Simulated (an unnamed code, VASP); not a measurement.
## Two plane-wave programs on Ga2O3

```
CELL_PARAMETERS angstrom
2.49229 1.43893 4.48058
-2.49229 1.43893 4.48058
0.00000 -2.87785 4.48058
ATOMIC_POSITIONS crystal
Ga 0.35540 0.35540 0.35540
Ga 0.14460 0.14460 0.14460
Ga 0.64460 0.64460 0.64460
Ga 0.85540 0.85540 0.85540
O 0.55363 0.94637 0.25000
O 0.25000 0.55363 0.94637
O 0.94637 0.25000 0.55363
O 0.44637 0.05363 0.75000
O 0.75000 0.44637 0.05363
O 0.05363 0.75000 0.44637
```

Alike in both runs: functional r2SCAN; k mesh 6 × 6 × 6; no spin polarisation.

The unnamed code relaxed the structure, and its values are those at the end. VASP's run is a single point on that final structure, the one shown.

|  | VASP | unnamed code |
| --- | --- | --- |
| version | VASP 6.6.1 | unnamed code |
| potentials or method | VASP PAW PBE potentials, release 64 (Ga_d, O) | scalar-relativistic, plane waves, PAW |
| plane-wave cutoff (eV) | 520 | 500 |
| occupations | gaussian, width 0.01 eV | fixed |
| valence electrons in the cell | 88 | 88 |

```tsv
	VASP	unnamed code	unnamed code less VASP
gap on the k mesh at the Fermi level (eV)	3.54	3.55	+0.007
least direct gap on the mesh (eV)	3.80	3.81	+0.002
pressure (GPa)	1.9	0.0	-1.91
rms of the force components (eV/Å)	0.021	0.000	-0.0204
```

VASP's potentials were made for PBE, not for r2SCAN.

Run times:

|  | unnamed code | VASP |
| --- | --- | --- |
| wall time | 18 s | not given |
| run on | 4 threads | 1 core |
| processor | Arm Neoverse V1 | Intel Xeon Platinum 8488C (Sapphire Rapids) |
| launch command | `dft run input.yaml --threads 4 --pin off --max-ram 10240MiB --backend cpu --events-out ev --progress --plain --runs-dir out` | `mpirun -np 1 vasp_std > vasp.out` |

Each time is that of a single run on a host shared with other jobs, which can slow it. The unnamed code's time covers its whole relaxation, of 3 steps. The unnamed code was a development build.
